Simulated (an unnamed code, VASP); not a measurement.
# Two plane-wave programs on K4BeCl3

```xyz
8
Lattice="-3.8930 3.8930 3.8930 3.8930 -3.8930 3.8930 3.8930 3.8930 -3.8930" Properties=species:S:1:pos:R:3 pbc="T T T"
K     1.9465    1.9465    1.9465
K     1.9465    1.9465   -1.9465
K     1.9465   -1.9465    1.9465
K    -1.9465    1.9465    1.9465
Be    0.0000    0.0000    0.0000
Cl    3.8930    0.0000    0.0000
Cl    0.0000    3.8930    0.0000
Cl    0.0000    0.0000    3.8930
```

Alike in both runs: functional PBE; k mesh 4 × 4 × 4; occupations gaussian, width 0.1 eV; no spin polarisation.

The unnamed code relaxed the structure, and its values are those at the end. VASP's run is a single point on that final structure, the one shown.

|  | VASP | unnamed code |
| --- | --- | --- |
| version | VASP 6.6.1 | unnamed code |
| potentials or method | VASP PAW PBE potentials, release 64 (K_sv, Be, Cl) | scalar-relativistic, plane waves, PAW |
| plane-wave cutoff (eV) | 520 | 420 |
| valence electrons in the cell | 59 | 59 |

```tsv
	VASP	unnamed code	unnamed code less VASP
gap on the k mesh at the Fermi level (eV)	none	none	-
pressure (GPa)	0.3	0.2	-0.01
```

A gap of «none» marks a metal or a gap that the smearing closes. The functional is the same, so the differences come from potentials, cutoffs and numerics.

Cost of the runs:

|  | unnamed code | VASP |
| --- | --- | --- |
| wall time | 18 s | not given |
| run on | 1 thread | 1 core |
| processor | Arm Neoverse V2 | Intel Xeon Platinum 8559C (Emerald Rapids) |
| launch command | `dft run input.yaml --threads 1 --pin off --max-ram 2048MiB --backend cpu --events-out ev --progress --plain --runs-dir out` | `mpirun -np 1 vasp_std > vasp.out` |

Each time is that of a single run on a shared host, so it is rough. The unnamed code's time covers its whole relaxation, of 6 steps. The unnamed code was a development build.
